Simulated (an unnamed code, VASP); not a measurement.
## HfN in VASP and in the unnamed code

```
Hf N
1.0
     0.00000    2.25900    2.25900
     2.25900    0.00000    2.25900
     2.25900    2.25900    0.00000
Hf N
1 1
Direct
  0.00000 0.00000 0.00000
  0.56260 0.50000 0.50000
```

Change from the starting cell: all N atoms moved -0.200 Å, as atom 2 towards its neighbour atom 2 (N) at 3.195 Å.

Alike in both runs: task single point; functional r2SCAN; k mesh 18 × 18 × 18; occupations gaussian, width 0.15 eV; no spin polarisation.

```csv
,VASP,unnamed code
version,VASP 6.6.1,unnamed code
potentials or method,"VASP PAW PBE potentials, release 64 (Hf_pv, N)","scalar-relativistic, plane waves, PAW"
plane-wave cutoff (eV),520,500
valence electrons in the cell,15,31
```

The unnamed code gave:

```
gap on the k mesh at the Fermi level (eV)                     : none
pressure (GPa)                                                : 6.6
traceless stress, the component that is largest in VASP (GPa) : -4.98
rms of the force components (eV/Å)                            : 1.336
```

**Question.** Estimate VASP's values.

**Answer.** gap on the k mesh at the Fermi level (eV): none; pressure (GPa): 4.1; traceless stress, the component that is largest in VASP (GPa): -4.95; rms of the force components (eV/Å): 1.334.

VASP's potentials were made for PBE, not for r2SCAN. Atom by atom the forces differ by 0.002 eV/Å (rms over components). A gap of «none» marks a metal or a gap that the smearing closes. VASP's potentials hold 15 valence electrons a cell and the unnamed code's 31, so a difference there can come from the potentials and not from the codes.

Neither program's run includes spin-orbit coupling.

Run times:

- unnamed code: 151 s of wall time on 1 thread of an Intel Xeon at 2.5 GHz (Skylake/Cascade Lake), started by `dft run input.yaml --threads 1 --pin off --max-ram 2560MiB --backend cpu --events-out ev --progress --plain --runs-dir out`.

Each time is that of a single run on a shared host, so it is rough. A time includes anything else that the run computed. The unnamed code was a development build.
